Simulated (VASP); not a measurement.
A run of VASP 6.6.1:

File INCAR:

```
  PREC = Accurate
  ENCUT = 600
  EDIFF = 1E-6
  ISMEAR = -1
  SIGMA = 0.08
  LREAL = False
  LASPH = True
  NELM = 60
  ALGO = Normal
  ISIF = 3
  LWAVE = False
  LCHARG = False
  GGA = PS
  IBRION = 2
  NSW = 60
  EDIFFG = -0.005
  PSTRESS = 930.0
```

Contents of KPOINTS:

```
Automatic mesh
0
Gamma
  13 13 13
```

The input POSCAR:

```
SbMo
1.0
    0.0000000000      2.4471041006      2.4471041006
    2.4471041006      0.0000000000      2.4471041006
    2.4471041006      2.4471041006      0.0000000000
Mo Sb
1 1
Direct
    0.0000000000      0.0000000000      0.0000000000
    0.5000000000      0.5000000000      0.5000000000
```

Potentials or basis: VASP PAW PBE potentials, release 64 (Mo_sv, Sb).

Command:

```bash
$ cat potpaw_PBE.64/Mo_sv/POTCAR potpaw_PBE.64/Sb/POTCAR > POTCAR
$ mpirun -np 1 vasp_std > vasp.out
```

Hardware: 1 thread of Intel(R) Xeon(R) Platinum 8488C (Sapphire Rapids) (shared host).

Question: How long does it take, and how much memory?

Answer: Run time: 45 s on 1 thread of Intel(R) Xeon(R) Platinum 8488C (Sapphire Rapids), on a shared host, peak memory 0.2 GiB. Counts: scf iterations 24, k points 84, ion steps 3.
